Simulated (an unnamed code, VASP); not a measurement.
## Sn in VASP and in the unnamed code

```xyz
2
Lattice="-3.0554 3.0554 1.6663 3.0554 -3.0554 1.6663 3.0554 3.0554 -1.6663" Properties=species:S:1:pos:R:3 pbc="T T T"
Sn    0.0000    3.0554    0.8332
Sn    0.0000    0.0000    0.0000
```

Change from the starting cell: strain +0.050 along x and y, +0.050 along z, atoms carried along.

Alike in both runs: task single point; functional PBEsol; k mesh 22 × 22 × 22; occupations gaussian, width 0.15 eV; no spin polarisation.

|  | VASP | unnamed code |
| --- | --- | --- |
| version | VASP 6.6.1 | unnamed code |
| potentials or method | VASP PAW PBE potentials, release 64 (Sn_d) | scalar-relativistic, plane waves, PAW |
| plane-wave cutoff (eV) | 520 | 420 |
| valence electrons in the cell | 28 | 28 |

```tsv
	VASP	unnamed code	unnamed code less VASP
gap on the k mesh at the Fermi level (eV)	none	none	-
pressure (GPa)	-5.8	-5.8	+0.04
traceless stress, the component that is largest in VASP (GPa)	-0.11	-0.10	+0.007
```

VASP's potentials were made for PBE, not for PBEsol. A gap of «none» marks a metal or a gap that the smearing closes.

Run times:

|  | VASP | unnamed code |
| --- | --- | --- |
| wall time | not given | 30 s |
| run on | 1 core | 2 threads |
| processor | Intel Xeon 8259CL | Intel Xeon Platinum 8488C (Sapphire Rapids) |
| launch command | `mpirun -np 1 vasp_std > vasp.out` | `dft run input.yaml --threads 2 --pin off --max-ram 5120MiB --backend cpu --events-out ev --progress --plain --runs-dir out` |

Each time is that of a single run on a shared host, so it is rough. A run may also have computed things that aren't shown. The unnamed code was a development build. These times show the scale of the cost.
